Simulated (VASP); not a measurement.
Wanted: the native input for a VASP 6.6.1 run.

* Task: single point
* Functional: PBE
* Potentials or basis: VASP PAW PBE potentials, release 64 (Pb_d, S)
* Cutoff: 500 eV
* k mesh: 6 × 6 × 6
* Occupations: fermi-dirac, width 0.01 eV
* Spin: no spin polarisation
* Dipole correction: no
* Further INCAR settings: ALGO = Normal; EDIFF = 1e-06; NBANDS = 17

The structure of PbS lies in POSCAR:

```
PbS
1.0
    4.1989158590      0.0000000000      0.0000000000
    2.0994579295      3.6363678022      0.0000000000
    2.0994579295      1.2121226007      3.4284004425
Pb S
1 1
Direct
    0.0000000000      0.0000000000      0.0000000000
    0.5000000000      0.5000000000      0.5000000000
```

These files were run (other wordings do the same):

INCAR

```
PREC     = Accurate       # precision mode
ENCUT    = 500            # plane-wave cutoff, eV
EDIFF    = 1E-6           # SCF threshold, eV
ISMEAR   = -1             # smearing method
SIGMA    = 0.01           # smearing width, eV
LREAL    = F              # projectors in reciprocal space
LASPH    = T              # aspherical terms in the spheres
NELM     = 120            # most SCF steps
ALGO     = Normal         # electronic algorithm
ISIF     = 2              # what is computed and relaxed
LWAVE    = F              # write WAVECAR
LCHARG   = F              # write CHGCAR
GGA      = PE             # functional
NBANDS   = 17             # bands
GGA_COMPAT= F
```

KPOINTS

```
Automatic mesh
0
Gamma
  6 6 6
```

Potentials or basis: VASP PAW PBE potentials, release 64 (Pb_d, S).

The run is started by

```console
$ cat potpaw_PBE.64/Pb_d/POTCAR potpaw_PBE.64/S/POTCAR > POTCAR
$ mpirun -np 1 vasp_std > vasp.out
```

Results of the run:

* Pressure: 1.9 GPa
* Band gap on the k mesh: 0.38 eV

Caveat: spin-orbit coupling is left out, which moves the levels of the heavy elements.

Run time: 14 s on 1 thread of Intel Xeon 8259CL, on a shared host, peak memory 0.17 GiB.
